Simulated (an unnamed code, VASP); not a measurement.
**ZnS: VASP beside the unnamed code**

```
Zn S
1.0
     3.81100    0.00000    0.00000
    -1.90550    3.30042    0.00000
     0.00000    0.00000    6.23400
Zn S
2 2
Direct
  0.33333 0.66667 0.00000
  0.66667 0.33333 0.50000
  0.27734 0.71212 0.38500
  0.66667 0.33333 0.88500
```

Alike in both runs: task single point; functional r2SCAN; k mesh 6 × 6 × 4; occupations gaussian, width 0.05 eV; no spin polarisation.

```csv
,VASP,unnamed code
version,VASP 6.6.1,unnamed code
potentials or method,"VASP PAW PBE potentials, release 64 (Zn, S)","scalar-relativistic, plane waves, PAW"
plane-wave cutoff (eV),520,500
valence electrons in the cell,36,36
```

```tsv
	VASP	unnamed code	unnamed code less VASP
gap on the k mesh at the Fermi level (eV)	2.77	2.76	-0.009
least direct gap on the mesh (eV)	2.77	2.76	-0.009
pressure (GPa)	1.9	1.8	-0.09
traceless stress, the component that is largest in VASP (GPa)	3.81	3.76	-0.042
rms of the force components (eV/Å)	0.686	0.679	-0.0067
```

VASP's potentials were made for PBE, not for r2SCAN. Atom by atom the forces differ by 0.007 eV/Å (rms over components).

Run times:

|  | VASP | unnamed code |
| --- | --- | --- |
| wall time | not given | 29 s |
| run on | 1 core | 1 thread |
| processor | Intel Xeon Platinum 8488C (Sapphire Rapids) | Arm Neoverse V2 |
| launch command | `mpirun -np 1 vasp_std > vasp.out` | `dft run input.yaml --threads 1 --pin off --max-ram 2560MiB --backend cpu --events-out ev --progress --plain --runs-dir out` |

Each run was timed once on a host shared with other jobs, which can slow it. A time includes anything else that the run computed. The unnamed code was a development build.
